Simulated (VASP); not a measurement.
# Ir4W (Pm-3m) in VASP: single point with PBE

Aim: the single point of Ir4W with PBE.

Everything below comes from runs of VASP 6.6.1. Logs are shortened: lines on timing, memory, paths and dates and some standing lists are left out, and cuts for length are marked.

## 1. The cell of the first run

The typed cell holds 10 atoms: a = 5.726 Å, b = 5.726 Å, c = 5.726 Å, α = 90.00°, β = 90.00°, γ = 90.00°.

The cell was generated, and may not be a known phase.

## 2. Single point, PBE

Input file INCAR:

```
PREC = Accurate ; ENCUT = 500
EDIFF = 1E-6 ; ISMEAR = 0
SIGMA = 0.2 ; LREAL = False
LASPH = True ; NELM = 120
ALGO = Normal ; ISIF = 2
LWAVE = False ; LCHARG = False
GGA = PE ; NBANDS = 61
GGA_COMPAT = False
```

Input file KPOINTS:

```
regular mesh
0
Gamma
  3 3 3
```

Input file POSCAR:

```
Ir4W
1.0
    5.7264198463      0.0000000000      0.0000000000
    0.0000000000      5.7264198463      0.0000000000
    0.0000000000      0.0000000000      5.7264198463
Ir W
8 2
Direct
    0.7500842921      0.7500842921      0.7500842921
    0.2499157079      0.2499157079      0.7500842921
    0.2499157079      0.7500842921      0.2499157079
    0.7500842921      0.2499157079      0.2499157079
    0.7500842921      0.7500842921      0.2499157079
    0.2499157079      0.2499157079      0.2499157079
    0.7500842921      0.2499157079      0.7500842921
    0.2499157079      0.7500842921      0.7500842921
    0.0000000000      0.0000000000      0.0000000000
    0.5000000000      0.5000000000      0.5000000000
```

Potentials or basis: VASP PAW PBE potentials, release 64 (Ir, W_sv).

Run with:

```
> cat potpaw_PBE.64/Ir/POTCAR potpaw_PBE.64/W_sv/POTCAR > POTCAR
> mpirun -np 1 vasp_std > vasp.out
```

OUTCAR:

```text
PREC = Accurate
   ENCUT = 500
   EDIFF = 1E-6
   ISMEAR = 0
   LREAL = False
   LASPH = True
   NELM = 120
   ISIF = 2
   GGA = PE

 ion  position               nearest neighbor table
   1  0.750  0.750  0.750-   9 2.48  10 2.48   8 2.86   5 2.86   7 2.86   5 2.86   7 2.86   8 2.86

   2  0.250  0.250  0.750-   9 2.48  10 2.48   8 2.86   6 2.86   7 2.86   8 2.86   7 2.86   6 2.86

   3  0.250  0.750  0.250-   9 2.48  10 2.48   8 2.86   5 2.86   6 2.86   8 2.86   5 2.86   6 2.86
[... 11 lines left out ...]
   9  0.000  0.000  0.000-   1 2.48   2 2.48   3 2.48   4 2.48   5 2.48   6 2.48   7 2.48   8 2.48

  10  0.500  0.500  0.500-   1 2.48   2 2.48   3 2.48   4 2.48   5 2.48   6 2.48   7 2.48   8 2.48

  LATTYP: Found a simple cubic cell.
 ALAT       =     5.7264198463

  Lattice vectors:

 A1 = (   5.7264198463,   0.0000000000,   0.0000000000)
 A2 = (   0.0000000000,   5.7264198463,   0.0000000000)
 A3 = (   0.0000000000,   0.0000000000,   5.7264198463)

Analysis of symmetry for initial positions (statically):
=====================================================================
 Subroutine PRICEL returns:
 Original cell was already a primitive cell.

 Routine SETGRP: Setting up the symmetry group for a
 simple cubic supercell.

 Subroutine GETGRP returns: Found 48 space group operations
 (whereof 48 operations were pure point group operations)
 out of a pool of 48 trial point group operations.

The static configuration has the point symmetry O_h .

Analysis of symmetry for dynamics (positions and initial velocities):
=====================================================================
 Subroutine PRICEL returns:
 Original cell was already a primitive cell.

 Routine SETGRP: Setting up the symmetry group for a
 simple cubic supercell.

 Subroutine GETGRP returns: Found 48 space group operations
 (whereof 48 operations were pure point group operations)
 out of a pool of 48 trial point group operations.

The dynamic configuration has the point symmetry O_h .

 Subroutine INISYM returns: Found 48 space group operations
 (whereof 48 operations are pure point group operations),
 and found     1 'primitive' translations

----------------------------------------------------------------------------------------

                                     Primitive cell

  volume of cell :     187.7801

[... 92 lines left out ...]
   TEBEG  =    0.0;   TEEND  =   0.0 temperature during run
   PSTRESS=    0.0 pullay stress
   NELECT =     100.0000    total number of electrons
   NUPDOWN=      -1.0000    fix difference up-down
   EMIN   =  10.00;   EMAX   =-10.00  energy-range for DOS
   EFERMI =   0.00;   METHOD = LEGACY
   ISMEAR =     0;   SIGMA  =   0.20  broadening in eV -4-tet -1-fermi 0-gaus
   EFERMI_NEDOS =   21; number of points for ismear=-14 and -15
   IALGO  =     38    algorithm
   IMIX   =      4    mixing-type and parameters
     AMIX     =   0.40;   BMIX     =  1.00
     AMIX_MAG =   1.60;   BMIX_MAG =  1.00
  volume/ion in A,a.u.               =      18.78       126.72
  Fermi-wavevector in a.u.,A,eV,Ry     =   1.326961  2.507594 23.957502  1.760827
  Thomas-Fermi vector in A             =   2.456309
   LORBIT       =      0    0 simple, 1 ext, 2 COOP (PROOUT), +10 PAW based schemes
   GGA     = PE    functional components
   LHFCALC =     F    Hartree Fock is set to
   AEXX    =    0.0000 exact exchange contribution
   IVDW    =     0    specifies the selected vdW correction
   LEPSILON=     F    determine dielectric tensor
   LRPA    =     F    only Hartree local field effects (RPA)
 non-spin polarized calculation
 Gauss-broadening in eV      SIGMA  =   0.20
  energy-cutoff  :      500.00
  volume of cell :      187.78
 maximum number of plane-waves:      4801
 NGX is ok and might be reduce to    42

 number of electron     100.0000000 magnetization

 number of electron      99.9999991 magnetization

 Free energy of the ion-electron system (eV)
  ---------------------------------------------------
  ext. energy  EPLUGINS =         0.00000000
  ---------------------------------------------------
  free energy    TOTEN  =       -86.58263424 eV

  energy without entropy =      -86.30432876  energy(sigma->0) =      -86.44348150

 E-fermi :   6.3095     XC(G=0): -12.1166

 val. band max:        6.1710024504   @ k =   0.3333   0.3333   0.0000
 cond. band min:       6.3374088706   @ k =   0.3333   0.3333   0.0000
 fundamental gap:      0.1664064201
 Fermi energy:         6.3094572689

 k-point     1 :       0.0000    0.0000    0.0000
  band No.  band energies     occupation
      1     -67.9707      2.00000
      2     -67.9621      2.00000
      3     -32.3254      2.00000
      4     -32.3254      2.00000
      5     -32.3254      2.00000
      6     -32.2544      2.00000
[... 245 lines left out ...]
     60       8.7015      0.00000
     61       8.7063      0.00000

------------------------ aborting loop because EDIFF is reached ----------------------------------------

  FORCE on cell =-STRESS in cart. coord.  units (eV):
  Direction    XX          YY          ZZ          XY          YZ          ZX
  --------------------------------------------------------------------------------------
  -------------------------------------------------------------------------------------
  Total        0.8250648      0.8250648      0.8250648      0.0000000      0.0000000     -0.0000000
  in kB        7.0396180      7.0396180      7.0396180      0.0000000      0.0000000     -0.0000000
  external PRESSURE =       7.0396180 kB  Pullay stress =       0.0000000 kB

 VOLUME and BASIS-vectors are now :
 -----------------------------------------------------------------------------
  energy-cutoff  :      500.00
  volume of cell :      187.78
      direct lattice vectors                 reciprocal lattice vectors
     5.726419846  0.000000000  0.000000000     0.174629180  0.000000000  0.000000000
     0.000000000  5.726419846  0.000000000     0.000000000  0.174629180  0.000000000
     0.000000000  0.000000000  5.726419846     0.000000000  0.000000000  0.174629180

 POSITION                                       TOTAL-FORCE (eV/Angst)
 -----------------------------------------------------------------------------------
      4.29530      4.29530      4.29530        -0.009903     -0.009903     -0.009903
      1.43112      1.43112      4.29530         0.009903      0.009903     -0.009903
      1.43112      4.29530      1.43112         0.009903     -0.009903      0.009903
      4.29530      1.43112      1.43112        -0.009903      0.009903      0.009903
      4.29530      4.29530      1.43112        -0.009903     -0.009903      0.009903
      1.43112      1.43112      1.43112         0.009903      0.009903      0.009903
      4.29530      1.43112      4.29530        -0.009903      0.009903     -0.009903
      1.43112      4.29530      4.29530         0.009903     -0.009903     -0.009903
      0.00000      0.00000      0.00000         0.000000     -0.000000      0.000000
      2.86321      2.86321      2.86321         0.000000     -0.000000      0.000000
 -----------------------------------------------------------------------------------
    total drift:                                0.000000     -0.000000     -0.000000

  FREE ENERGIE OF THE ION-ELECTRON SYSTEM (eV)
  ---------------------------------------------------
  free  energy   TOTEN  =       -86.5826342409 eV

  energy  without entropy=      -86.3043287643  energy(sigma->0) =      -86.44348150
```

stdout:

```text
POSCAR found type information on POSCAR IrW
 POSCAR found :  2 types and      10 ions
 scaLAPACK will be used
 LDA part: xc-table for (Slater+PW92), standard interpolation
 POSCAR, INCAR and KPOINTS ok, starting setup
 FFT: planning ... GRIDC
 FFT: planning ... GRID_SOFT
 FFT: planning ... GRID
 WAVECAR not read
 entering main loop
```

Wall time 2 min (1 thread of Intel Xeon (Emerald Rapids), shared host); peak memory 0.26 GiB.

Results:

* Free energy: -86.5826 eV
* Pressure: 0.7 GPa
* Largest force: 0.017 eV/Å
* Band gap on the k mesh: zero (bands 50 and 51 overlap by 1.08 eV)

Forces in eV/Å, atoms in the order of the input:
```
Ir  -0.010 -0.010 -0.010
Ir   0.010  0.010 -0.010
Ir   0.010 -0.010  0.010
Ir  -0.010  0.010  0.010
Ir  -0.010 -0.010  0.010
Ir   0.010  0.010  0.010
Ir  -0.010  0.010 -0.010
Ir   0.010 -0.010 -0.010
W    0.000  0.000  0.000
W    0.000  0.000  0.000
```

Caveat: the k points lie up to 0.37 Å⁻¹ apart, too coarse for converged energies and pressures of a metal; spin-orbit coupling is left out, which moves the levels of the heavy elements.

The gap in the log of VASP goes by the Fermi energy; the results here count the filled bands.